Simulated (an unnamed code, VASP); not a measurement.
## MoOs in VASP and in the unnamed code

File INCAR:

```
SYSTEM = MoOs
PREC = Accurate ; ENCUT = 560
EDIFF = 1E-6 ; ISMEAR = 0
SIGMA = 0.15 ; LREAL = .FALSE.
LASPH = .TRUE. ; NELM = 120
ALGO = Normal ; ISIF = 2
LWAVE = .FALSE. ; LCHARG = .FALSE.
NBANDS = 22 ; GGA_COMPAT = .FALSE.
```

The input KPOINTS:

```
regular mesh
0
G
  21 21 12
  0 0 0
```

File POSCAR:

```
MoOs
1.0
    2.9366082133      0.0000000000      0.0000000000
   -1.4683041067      2.5431773137      0.0000000000
    0.0000000000      0.0000000000      4.0442575815
Mo Os
1 1
Direct
    0.6666666667      0.3333333333      0.5000000000
    0.3333333333      0.6666666667      0.0000000000
```

Input for the unnamed code:

```yaml
crystal:
  lattice:
    - [2.9366082133, 0.0, 0.0]
    - [-1.4683041067, 2.5431773137, 0.0]
    - [0.0, 0.0, 4.0442575815]
  atoms:
    - { symbol: Mo, position: [0.6666666667, 0.3333333333, 0.5] }
    - { symbol: Os, position: [0.3333333333, 0.6666666667, 0.0] }
basis:
  ecutwfc: 420
kpoints:
  mp_grid: { grid: [21, 21, 12] }
hamiltonian:
  xc: lda
scf:
  occupations: { method: gaussian, width: 0.15 }
output:
  forces: true
  stress: true
  eigenvalues: true
```

Alike in both runs: task single point; functional LDA; k mesh 21 × 21 × 12; occupations gaussian, width 0.15 eV; no spin polarisation.

|  | VASP | unnamed code |
| --- | --- | --- |
| version | VASP 6.6.1 | unnamed code |
| potentials or method | VASP PAW LDA potentials, release 64 (Mo_sv, Os_sv_GW) | scalar-relativistic, plane waves, PAW |
| plane-wave cutoff (eV) | 560 | 420 |
| valence electrons in the cell | 30 | 30 |

|  | VASP | unnamed code | unnamed code less VASP |
| --- | --- | --- | --- |
| gap on the k mesh at the Fermi level (eV) | none | none | - |
| pressure (GPa) | -8.1 | -8.7 | -0.64 |
| traceless stress, the component that is largest in VASP (GPa) | 24.71 | 24.59 | -0.120 |

LDA's correlation is that of Perdew and Zunger in VASP and of Perdew and Wang (1992) in the unnamed code. A gap of «none» marks a metal or a gap that the smearing closes.

Spin-orbit coupling is off throughout.
